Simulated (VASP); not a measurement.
# WSe2: single point with PBEsol+U

The system is WSe2.

```
W Se
1.0
    -3.27115    0.00000    0.00000
    -1.63558   -2.83290    0.00000
    -2.45336   -1.41645   13.22067
W Se
2 4
Direct
  0.05168 0.05168 0.56330
  0.63502 0.63502 0.06330
  0.86499 0.86499 0.93669
  0.44832 0.44832 0.43669
  0.23838 0.23838 0.18991
  0.32171 0.32171 0.68991
```

```json
{"Program": "VASP 6.6.1", "Task": "single point", "Functional": "PBEsol", "Potentials or basis": "VASP PAW PBE potentials, release 64 (W_sv, Se)", "Cutoff": "520 eV", "k mesh": "9 × 9 × 2", "Occupations": "gaussian, width 0.05 eV", "Spin": "no spin polarisation", "Hubbard terms": "W d U = 3.0 eV", "Dipole correction": "no", "Further INCAR settings": "ALGO = Normal; EDIFF = 1e-07; NBANDS = 35"}
```

- Pressure: 18.6 GPa
- Largest force: 19.067 eV/Å
- Band gap on the k mesh: 0.02 eV (least direct gap 0.31 eV)

Forces on the atoms (eV/Å):
```
W    -0.007  -0.004  -0.004
W     7.154   4.130  16.290
Se   -7.931  -4.579 -16.724
Se    0.000   0.000  -0.353
Se    0.797   0.460   0.453
Se   -0.013  -0.007   0.339
```

Stress tensor (GPa, compression positive):
```
12.21  6.50 19.27
 6.50  4.71 11.13
19.27 11.13 38.80
```

Levels at points of the mesh, in eV from the valence-band top:
| k point | band 24 | band 25 | band 26 | band 27 | band 28 | band 29 |
| --- | --- | --- | --- | --- | --- | --- |
| (0.00, 0.00, 0.00) | -1.91 | -1.43 | -0.73 | 1.22 | 1.78 | 1.94 |
| (0.00, 0.00, 0.50) | -2.24 | -1.15 | -0.74 | 1.21 | 1.81 | 1.94 |

Eigenvalues of the final occupation matrices:
```csv
site,spin,trace,eigenvalues
site 1 d,1,1.69,0.33 0.33 0.34 0.34 0.36
site 1 d,2,1.69,0.33 0.33 0.34 0.34 0.36
site 2 d,1,1.88,0.28 0.32 0.35 0.45 0.49
site 2 d,2,1.88,0.28 0.32 0.35 0.45 0.49
```

Run time: 3 min on 1 thread of Intel(R) Xeon(R) Platinum 8488C (Sapphire Rapids), with other jobs on the host, peak memory 0.35 GiB.

Caveat: the stress differs along the axes, from 5 to 39 GPa; the smearing spreads over this small gap; the PAW data sets were made with another functional, which shifts forces and pressure a little; spin-orbit coupling is left out, which moves the levels of the heavy elements; this functional lacks dispersion, which binds layers or chains, so the pressure and a relaxed spacing across them are unreliable. A k mesh can miss the band edges.
